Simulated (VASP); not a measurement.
# SrBrCl in VASP: further runs

SrBrCl is run at these levels: PBE+D3(BJ); tasks: single point.

Program: VASP 6.6.1. These are calculated values, not measurements. Logs are shortened: lines on timing, memory, paths and dates and some standing lists are left out, and cuts for length are marked.

### 1 The cell of the first run

The cell holds a slab with vacuum, 3 atoms: a = 4.238 Å, b = 4.238 Å, c = 32.000 Å, α = 90.00°, β = 90.00°, γ = 120.00°.

### 2 Single point, PBE+D3(BJ)

File INCAR:

```
PREC = Accurate ; ENCUT = 400
EDIFF = 1E-6 ; ISMEAR = 0
SIGMA = 0.1 ; LREAL = F
LASPH = T ; NELM = 120
ALGO = Normal ; ISIF = 2
LWAVE = F ; LCHARG = F
LDIPOL = T ; IDIPOL = 3
DIPOL = 0.5 0.5 0.500 ; GGA = PE
IVDW = 12 ; NBANDS = 19
GGA_COMPAT = F ; NELMDL = -8
```

File KPOINTS:

```
Automatic mesh
0
Gamma
  6 6 1
```

File POSCAR:

```
SrBrCl
1.0
    4.2384071669      0.0000000000      0.0000000000
   -2.1192035835      3.6705682782      0.0000000000
    0.0000000000      0.0000000000     32.0000000000
Sr Cl Br
1 1 1
Direct
    0.0000000000      0.0000000000      0.5024337628
    0.3333333333      0.6666666667      0.5529507525
    0.3333333333      0.6666666667      0.4446154847
```

Potentials or basis: VASP PAW PBE potentials, release 64 (Sr_sv, Cl, Br).

Started as:

```console
$ cat potpaw_PBE.64/Sr_sv/POTCAR potpaw_PBE.64/Cl/POTCAR potpaw_PBE.64/Br/POTCAR > POTCAR
$ mpirun -np 1 vasp_std > vasp.out
```

OUTCAR:

```text
PREC = Accurate
   ENCUT = 400
   EDIFF = 1E-6
   ISMEAR = 0
   LREAL = F
   LASPH = T
   NELM = 120
   ISIF = 2
   GGA = PE
   IVDW = 12
   NELMDL = -8
 IVDW          = 12

 ion  position               nearest neighbor table
   1  0.000  0.000  0.502-   2 2.93   2 2.93   2 2.93   3 3.07   3 3.07   3 3.07
   2  0.333  0.667  0.553-   1 2.93   1 2.93   1 2.93
   3  0.333  0.667  0.445-   1 3.07   1 3.07   1 3.07

  LATTYP: Found a hexagonal cell.
 ALAT       =     4.2384071669
 C/A-ratio  =     7.5500061084

  Lattice vectors:

 A1 = (   4.2384071669,   0.0000000000,   0.0000000000)
 A2 = (  -2.1192035835,   3.6705682782,   0.0000000000)
 A3 = (   0.0000000000,   0.0000000000,  32.0000000000)

Analysis of symmetry for initial positions (statically):
=====================================================================
 Subroutine PRICEL returns:
 Original cell was already a primitive cell.

 Routine SETGRP: Setting up the symmetry group for a
 hexagonal supercell.

 Subroutine GETGRP returns: Found  6 space group operations
 (whereof  6 operations were pure point group operations)
 out of a pool of 24 trial point group operations.

The static configuration has the point symmetry C_3v.

Analysis of symmetry for dynamics (positions and initial velocities):
=====================================================================
 Subroutine PRICEL returns:
 Original cell was already a primitive cell.

 Routine SETGRP: Setting up the symmetry group for a
 hexagonal supercell.

 Subroutine GETGRP returns: Found  6 space group operations
 (whereof  6 operations were pure point group operations)
 out of a pool of 24 trial point group operations.

The dynamic configuration has the point symmetry C_3v.

 Subroutine INISYM returns: Found  6 space group operations
 (whereof  6 operations are pure point group operations),
 and found     1 'primitive' translations

----------------------------------------------------------------------------------------

                                     Primitive cell

  volume of cell :     497.8356

  direct lattice vectors                    reciprocal lattice vectors
     4.238407167  0.000000000  0.000000000     0.235937691  0.136218689  0.000000000
    -2.119203584  3.670568278  0.000000000     0.000000000  0.272437379  0.000000000
     0.000000000  0.000000000 32.000000000     0.000000000  0.000000000  0.031250000

  length of vectors
     4.238407167  4.238407167 32.000000000     0.272437379  0.272437379  0.031250000

  position of ions in fractional coordinates (direct lattice)
     0.000000000  0.000000000  0.502433763
     0.333333333  0.666666667  0.552950753
     0.333333333  0.666666667  0.444615485

  ion indices of the primitive-cell ions
   primitive index   ion index
                 1           1
                 2           2
                 3           3

----------------------------------------------------------------------------------------

 KPOINTS: Automatic mesh

Automatic generation of k-mesh.
 Grid dimensions read from file:
 generate k-points for:    6    6    1

 Generating k-lattice:

  Cartesian coordinates                     Fractional coordinates (reciprocal lattice)
     0.039322948  0.022703115  0.000000000     0.166666667  0.000000000  0.000000000
     0.000000000  0.045406230  0.000000000     0.000000000  0.166666667  0.000000000
     0.000000000  0.000000000  0.031250000     0.000000000  0.000000000  1.000000000

  Length of vectors
     0.045406230  0.045406230  0.031250000

  Shift w.r.t. Gamma in fractional coordinates (k-lattice)
     0.000000000  0.000000000  0.000000000

 Subroutine IBZKPT returns following result:
 ===========================================

 Found      7 irreducible k-points:

 Following reciprocal coordinates:
            Coordinates               Weight
  0.000000  0.000000  0.000000      1.000000
  0.166667  0.000000  0.000000      6.000000
  0.333333  0.000000  0.000000      6.000000
  0.500000  0.000000  0.000000      3.000000
  0.166667  0.166667  0.000000      6.000000
  0.333333  0.166667  0.000000     12.000000
  0.333333  0.333333  0.000000      2.000000
   k-points           NKPTS =      7   k-points in BZ     NKDIM =      7   number of bands    NBANDS=     19
   number of dos      NEDOS =    301   number of ions     NIONS =      3
   total plane-waves  NPLWV = 164640
   dimension x,y,z NGX =    28 NGY =   28 NGZ =  210
   dimension x,y,z NGXF=    56 NGYF=   56 NGZF=  420
   ions per type =               1   1   1
   NGX,Y,Z   is equivalent  to a cutoff of  10.98, 10.98, 10.91 a.u.
   NGXF,Y,Z  is equivalent  to a cutoff of  21.97, 21.97, 21.82 a.u.
 SYSTEM =  unknown system
   PREC   = accura    normal or accurate (medium, high low for compatibility)
   ISTART =      0    job   : 0-new  1-cont  2-samecut
   ICHARG =      2    charge: 1-file 2-atom 10-const
   ISPIN  =      1    spin polarized calculation?
   LNONCOLLINEAR =      F non collinear calculations
   LSORBIT =      F    spin-orbit coupling
   LASPH  =      T    aspherical Exc in radial PAW
   ENCUT  =  400.0 eV  29.40 Ry    5.42 a.u.   6.91  6.91 52.18*2*pi/ulx,y,z
   NELM   =    120;   NELMIN=  2; NELMDL= -8     # of ELM steps
   EDIFF  = 0.1E-05   stopping-criterion for ELM
   LREAL  =      F    real-space projection
   EDIFFG = 0.1E-04   stopping-criterion for IOM
   NSW    =      0    number of steps for IOM
   IBRION =     -1    ionic relax: 0-MD 1-quasi-New 2-CG
   NFREE  =      0    steps in history (QN), initial steepest desc. (CG)
   ISIF   =      2    stress and relaxation
   ISYM   =      2    0-nonsym 1-usesym 2-fastsym
   POTIM  = 0.5000    time-step for ionic-motion
   TEBEG  =    0.0;   TEEND  =   0.0 temperature during run
   PSTRESS=    0.0 pullay stress
   NELECT =      24.0000    total number of electrons
   NUPDOWN=      -1.0000    fix difference up-down
   EMIN   =  10.00;   EMAX   =-10.00  energy-range for DOS
   EFERMI =   0.00;   METHOD = LEGACY
   ISMEAR =     0;   SIGMA  =   0.10  broadening in eV -4-tet -1-fermi 0-gaus
   EFERMI_NEDOS =   21; number of points for ismear=-14 and -15
   IALGO  =     38    algorithm
   IMIX   =      4    mixing-type and parameters
     AMIX     =   0.40;   BMIX     =  1.00
     AMIX_MAG =   1.60;   BMIX_MAG =  1.00
  volume/ion in A,a.u.               =     165.95      1119.85
  Fermi-wavevector in a.u.,A,eV,Ry     =   0.595822  1.125940  4.830122  0.355004
  Thomas-Fermi vector in A             =   1.645933
   LORBIT       =      0    0 simple, 1 ext, 2 COOP (PROOUT), +10 PAW based schemes
   GGA     = PE    functional components
   LHFCALC =     F    Hartree Fock is set to
   AEXX    =    0.0000 exact exchange contribution
   IVDW    =    12    specifies the selected vdW correction
   LEPSILON=     F    determine dielectric tensor
   LRPA    =     F    only Hartree local field effects (RPA)
 non-spin polarized calculation
 Gauss-broadening in eV      SIGMA  =   0.10
  energy-cutoff  :      400.00
  volume of cell :      497.84
 maximum number of plane-waves:      9078
 NGX is ok and might be reduce to    28
   NGX = 13   NGY = 13   NGZ =105

 dipolmoment           0.000000      0.000000      0.000002 electrons x Angstroem

 number of electron      24.0000002 magnetization

 dipolmoment           0.000000      0.000000     -0.019526 electrons x Angstroem

 Free energy of the ion-electron system (eV)
  ---------------------------------------------------
  ext. energy  EPLUGINS =         0.00000000
  ---------------------------------------------------
  free energy    TOTEN  =       -11.55459978 eV

  energy without entropy =      -11.55459978  energy(sigma->0) =      -11.55459978

 E-fermi :  -5.9016     XC(G=0):  -1.8611

 val. band max:       -6.3842726401   @ k =   0.1667   0.1667   0.0000
 cond. band min:      -1.7050606051   @ k =   0.5000   0.0000   0.0000
 fundamental gap:      4.6792120349
 Fermi energy:        -5.9016047017

 k-point     1 :       0.0000    0.0000    0.0000
  band No.  band energies     occupation
      1     -39.5159      2.00000
      2     -21.6903      2.00000
      3     -21.4952      2.00000
      4     -21.4952      2.00000
      5     -19.2649      2.00000
      6     -18.5299      2.00000
      7      -8.2875      2.00000
      8      -7.4341      2.00000
      9      -7.4341      2.00000
     10      -6.4472      2.00000
     11      -6.4087      2.00000
     12      -6.4087      2.00000
     13      -1.6378      0.00000
     14      -0.2652      0.00000
     15       0.1510      0.00000
     16       0.1510      0.00000
     17       0.4020      0.00000
     18       0.7319      0.00000
     19       0.7319      0.00000

 k-point     2 :       0.1667    0.0000    0.0000
  band No.  band energies     occupation
      1     -39.5127      2.00000
      2     -21.6539      2.00000
      3     -21.5904      2.00000
      4     -21.5077      2.00000
      5     -19.1826      2.00000
      6     -18.5451      2.00000
      7      -8.1694      2.00000
      8      -7.6624      2.00000
      9      -7.4468      2.00000
     10      -6.7696      2.00000
     11      -6.4793      2.00000
     12      -6.4033      2.00000
     13      -1.3255      0.00000
     14      -0.3900      0.00000
     15       0.1366      0.00000
     16       0.3844      0.00000
     17       0.4888      0.00000
     18       1.0382      0.00000
     19       1.3186      0.00000

 k-point     3 :       0.3333    0.0000    0.0000
  band No.  band energies     occupation
      1     -39.5062      2.00000
      2     -21.7828      2.00000
      3     -21.5523      2.00000
      4     -21.5325      2.00000
      5     -19.0757      2.00000
      6     -18.5446      2.00000
      7      -8.1172      2.00000
      8      -7.8722      2.00000
      9      -7.4899      2.00000
     10      -7.2841      2.00000
     11      -6.5934      2.00000
     12      -6.4008      2.00000
     13      -1.6114      0.00000
     14       0.3023      0.00000
     15       0.7508      0.00000
     16       1.0806      0.00000
     17       1.1803      0.00000
     18       1.6269      0.00000
     19       2.1548      0.00000

 k-point     4 :       0.5000    0.0000    0.0000
  band No.  band energies     occupation
      1     -39.5030      2.00000
      2     -21.8640      2.00000
      3     -21.5448      2.00000
      4     -21.5053      2.00000
      5     -19.0540      2.00000
      6     -18.5235      2.00000
      7      -8.2648      2.00000
      8      -7.7936      2.00000
      9      -7.5197      2.00000
     10      -7.4915      2.00000
     11      -6.6386      2.00000
     12      -6.4026      2.00000
     13      -1.7051      0.00000
     14       0.5294      0.00000
     15       1.2260      0.00000
     16       1.6480      0.00000
     17       1.6965      0.00000
     18       1.8822      0.00000
     19       2.5626      0.00000

 k-point     5 :       0.1667    0.1667    0.0000
  band No.  band energies     occupation
      1     -39.5079      2.00000
      2     -21.7293      2.00000
      3     -21.5745      2.00000
      4     -21.5391      2.00000
      5     -19.0937      2.00000
      6     -18.5493      2.00000
      7      -8.0085      2.00000
      8      -7.9075      2.00000
      9      -7.5311      2.00000
     10      -7.1077      2.00000
     11      -6.6489      2.00000
     12      -6.3843      2.00000
     13      -1.4838      0.00000
     14       0.2729      0.00000
     15       0.4742      0.00000
     16       0.6411      0.00000
     17       1.1475      0.00000
     18       1.3727      0.00000
     19       1.9623      0.00000

 k-point     6 :       0.3333    0.1667    0.0000
  band No.  band energies     occupation
      1     -39.5030      2.00000
      2     -21.8349      2.00000
      3     -21.5784      2.00000
      4     -21.5055      2.00000
      5     -19.0511      2.00000
      6     -18.5218      2.00000
      7      -8.1231      2.00000
      8      -7.8183      2.00000
      9      -7.6987      2.00000
     10      -7.3214      2.00000
     11      -6.8097      2.00000
     12      -6.4035      2.00000
     13      -1.5484      0.00000
     14       0.7192      0.00000
     15       0.8703      0.00000
     16       1.4602      0.00000
     17       1.6850      0.00000
     18       2.1698      0.00000
     19       2.6265      0.00000

 k-point     7 :       0.3333    0.3333    0.0000
  band No.  band energies     occupation
      1     -39.5014      2.00000
      2     -21.8378      2.00000
      3     -21.6257      2.00000
      4     -21.4816      2.00000
      5     -19.0450      2.00000
      6     -18.5036      2.00000
      7      -7.9762      2.00000
      8      -7.9128      2.00000
      9      -7.7706      2.00000
     10      -7.3086      2.00000
     11      -7.0217      2.00000
     12      -6.4211      2.00000
     13      -1.3286      0.00000
     14       0.3914      0.00000
     15       1.4924      0.00000
     16       1.5692      0.00000
     17       1.7627      0.00000
     18       2.6502      0.00000
     19       3.0271      0.00000

------------------------ aborting loop because EDIFF is reached ----------------------------------------

 vacuum level on the upper side and lower side of the slab       (xc-potential included)        -0.117         0.106

 Edisp (eV)   -0.44176

 E8    (eV) :    -0.2077

  FORCE on cell =-STRESS in cart. coord.  units (eV):
  Direction    XX          YY          ZZ          XY          YZ          ZX
  --------------------------------------------------------------------------------------
  -------------------------------------------------------------------------------------
  Total       0.05098     0.05098     0.02930    -0.00000     0.00000    -0.00000
  in kB       0.16406     0.16406     0.09430    -0.00000     0.00000    -0.00000
  external pressure =        0.14 kB  Pullay stress =        0.00 kB

 VOLUME and BASIS-vectors are now :
 -----------------------------------------------------------------------------
  energy-cutoff  :      400.00
  volume of cell :      497.84
      direct lattice vectors                 reciprocal lattice vectors
     4.238407167  0.000000000  0.000000000     0.235937691  0.136218689  0.000000000
    -2.119203584  3.670568278  0.000000000     0.000000000  0.272437379  0.000000000
     0.000000000  0.000000000 32.000000000     0.000000000  0.000000000  0.031250000

 POSITION                                       TOTAL-FORCE (eV/Angst)
 -----------------------------------------------------------------------------------
      0.00000      0.00000     16.07788         0.000000     -0.000000      0.011615
     -0.00000      2.44705     17.69442        -0.000000      0.000000      0.013946
     -0.00000      2.44705     14.22770         0.000000     -0.000000     -0.025561
 -----------------------------------------------------------------------------------
    total drift:                               -0.000000     -0.000000      0.000094

  FREE ENERGIE OF THE ION-ELECTRON SYSTEM (eV)
  ---------------------------------------------------
  free  energy   TOTEN  =       -11.9963642047 eV

  energy  without entropy=      -11.9963642047  energy(sigma->0) =      -11.99636420

 vacuum level on the upper side and lower side of the slab         1.303         1.530
```

Wall time 2.2 min (1 thread of Intel Xeon (Emerald Rapids), shared host); peak memory 0.4 GiB.

What came out:

```yaml
Free_energy: -11.9964 eV
Largest_force: 0.026 eV/Å
Band_gap_on_the_k_mesh: 4.68 eV (least direct gap 4.70 eV)
Dispersion_energy_per_atom: -0.147 eV
```

Forces on the atoms (eV/Å):
```
Sr   0.000  0.000  0.012
Cl   0.000  0.000  0.014
Br   0.000  0.000 -0.026
```

### 3 Single point, PBE+D3(BJ)

This run uses another cell than the first one.

File INCAR:

```
SYSTEM = SrBrCl
PREC = Accurate
ENCUT = 400
EDIFF = 1E-6
ISMEAR = 0
SIGMA = 0.05
LREAL = .FALSE.
LASPH = .TRUE.
NELM = 120
ALGO = Normal
ISIF = 2
LWAVE = .FALSE.
LCHARG = .FALSE.
LDIPOL = .TRUE.
IDIPOL = 3
DIPOL = 0.5 0.5 0.530
GGA = PE
IVDW = 12
NBANDS = 19
GGA_COMPAT = .FALSE.
NELMDL = -8
```

File KPOINTS:

```
regular mesh
0
G
  9 9 1
  0 0 0
```

File POSCAR:

```
SrBrCl
1.0
    4.2396163994      0.0000000000      0.0000000000
   -2.1198081997      3.6716155041      0.0000000000
    0.0000000000      0.0000000000     24.4307857588
Sr Cl Br
1 1 1
Direct
    0.0000000000      0.0000000000      0.5271787694
    0.3333333333      0.6666666667      0.4611146359
    0.3333333333      0.6666666667      0.6029599663
```

Potentials or basis: VASP PAW PBE potentials, release 64 (Sr_sv, Cl, Br).

Started as:

```console
$ cat potpaw_PBE.64/Sr_sv/POTCAR potpaw_PBE.64/Cl/POTCAR potpaw_PBE.64/Br/POTCAR > POTCAR
$ mpirun -np 1 vasp_std > vasp.out
```

It took 3.3 min on 1 thread of Intel Xeon 8481C, shared host; peak memory 0.36 GiB.

Results (log left out):

* Free energy: -11.9968 eV
* Largest force: 0.023 eV/Å
* Band gap on the k mesh: 4.69 eV (least direct gap 4.70 eV)
* Dispersion energy per atom: -0.147 eV

Forces on the atoms (eV/Å):
```
Sr   0.000  0.000  0.003
Cl   0.000  0.000 -0.023
Br   0.000  0.000  0.020
```

Levels at points of the mesh, in eV from the valence-band top:
| k point | band 8 | band 9 | band 10 | band 11 | band 12 | band 13 | band 14 | band 15 | band 16 | band 17 |
| --- | --- | --- | --- | --- | --- | --- | --- | --- | --- | --- |
| (0.00, 0.00, 0.00) | -1.06 | -1.06 | -0.06 | -0.02 | -0.02 | 4.75 | 6.12 | 6.54 | 6.54 | 6.78 |

### 4 Single point, PBE+D3(BJ)

This run uses another cell than the first one.

File INCAR:

```
ALGO     = Normal         # electronic algorithm
DIPOL    = 0.5 0.5 0.257
EDIFF    = 1E-6           # SCF threshold, eV
ENCUT    = 400            # plane-wave cutoff, eV
GGA      = PE             # functional
GGA_COMPAT= F            
IDIPOL   = 3            
ISIF     = 2              # what is computed and relaxed
ISMEAR   = 0              # smearing method
IVDW     = 12             # dispersion correction
LASPH    = T              # aspherical terms in the spheres
LCHARG   = T              # write CHGCAR
LDIPOL   = T            
LELF     = T              # ELF
LREAL    = F              # projectors in reciprocal space
LVACPOTAV= T            
LVHAR    = T            
LWAVE    = F              # write WAVECAR
NBANDS   = 19             # bands
NELM     = 120            # most SCF steps
NELMDL   = -8           
PREC     = Accurate       # precision mode
SIGMA    = 0.05           # smearing width, eV
```

File KPOINTS:

```
k-points
0
Gamma
  9 9 1
```

File POSCAR:

```
SrBrCl
1.0
    4.2396163994      0.0000000000      0.0000000000
   -2.1198081997      3.6716155041      0.0000000000
    0.0000000000      0.0000000000     24.4307857588
Sr Cl Br
1 1 1
Direct
    0.0000000000      0.0000000000      0.2599750270
    0.3333333333      0.6666666667      0.3260391605
    0.3333333333      0.6666666667      0.1841938300
```

Started as:

```console
$ cat potpaw_PBE.64/Sr_sv/POTCAR potpaw_PBE.64/Cl/POTCAR potpaw_PBE.64/Br/POTCAR > POTCAR
$ mpirun -np 1 vasp_std > vasp.out
```

It took 2.1 min on 1 thread of Intel Xeon (Emerald Rapids), shared host; peak memory 0.36 GiB.

The run converged. Its results:

```yaml
Free_energy: -11.9968 eV
Largest_force: 0.023 eV/Å
Band_gap_on_the_k_mesh: 4.69 eV (least direct gap 4.70 eV)
Dispersion_energy_per_atom: -0.147 eV
Ionisation_potential_of_the_upper_face: 7.68 eV
```

Forces on the atoms (eV/Å):
```
Sr   0.000  0.000 -0.003
Cl   0.000  0.000  0.023
Br   0.000  0.000 -0.020
```

Levels at points of the mesh, in eV from the valence-band top:
| k point | band 9 | band 10 | band 11 | band 12 | band 13 | band 14 | band 15 | band 16 |
| --- | --- | --- | --- | --- | --- | --- | --- | --- |
| (0.00, 0.00, 0.00) | -1.06 | -0.06 | -0.02 | -0.02 | 4.75 | 6.12 | 6.54 | 6.54 |

### 5 Overview

```csv
cell,k mesh,smearing,gap on the mesh (eV),largest force (eV/Å)
"a = 4.238, b = 4.238, c = 32.000 Å, angles 90.0, 90.0, 120.0°, 3 atoms, atomic positions A",6 × 6 × 1,gaussian 0.1 eV,4.68,0.03
"a = 4.240, b = 4.240, c = 24.431 Å, angles 90.0, 90.0, 120.0°, 3 atoms, atomic positions B",9 × 9 × 1,gaussian 0.05 eV,4.69,0.02
"a = 4.240, b = 4.240, c = 24.431 Å, angles 90.0, 90.0, 120.0°, 3 atoms, atomic positions C",9 × 9 × 1,gaussian 0.05 eV,4.69,0.02
```

Alike in all rows: task single point; level PBE+D3(BJ); potentials or basis VASP PAW PBE potentials, release 64 (Sr_sv, Cl, Br); no spin polarisation; cutoff (eV) 400.

Total energies depend on the potentials used, so only differences within one code and one set of settings carry meaning.
